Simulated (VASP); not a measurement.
# Ca4Au: single point with PBE

The system is Ca4Au.

```
Ca Au
1.0
    -3.58817    3.58817    3.58817
     3.58817   -3.58817    3.58817
     3.58817    3.58817   -3.58817
Ca Au
4 1
Direct
  0.00000 0.50000 0.00000
  0.50000 0.50000 0.50000
  0.00000 0.00000 0.50000
  0.50000 0.00000 0.00000
  0.00000 0.00000 0.00000
```

```json
{"Program": "VASP 6.6.1", "Task": "single point", "Functional": "PBE", "Potentials or basis": "VASP PAW PBE potentials, release 64 (Ca_sv, Au)", "Cutoff": "500 eV", "k mesh": "8 × 8 × 8", "Occupations": "tetrahedron", "Spin": "no spin polarisation"}
```

| Quantity | Value |
| --- | --- |
| Pressure | 0.0 GPa |
| Band gap on the k mesh | zero (an odd number of electrons rules out a gap without spin polarisation) |

Levels at points of the mesh, in eV from the Fermi level:
```csv
k point,band 21,band 22,band 23,band 24,band 25,band 26,band 27,band 28,band 29,band 30
"(0.00, 0.00, 0.00)",-4.53,-4.53,-1.78,0.05,0.05,1.08,1.08,1.08,1.30,1.30
"(0.50, 0.00, 0.00)",-4.46,-4.28,-2.39,-0.72,-0.36,-0.33,0.64,0.81,1.11,1.39
"(0.50, 0.50, 0.50)",-4.44,-3.84,-1.62,-1.62,-1.62,-0.24,-0.24,0.54,0.54,0.54
```

Wall time 5.7 min on 1 thread of Intel Xeon 8481C, on a shared host, peak memory 0.4 GiB.

Caveat: spin-orbit coupling is left out, which moves the levels of the heavy elements; tetrahedron occupations give inexact forces and stress in metals.
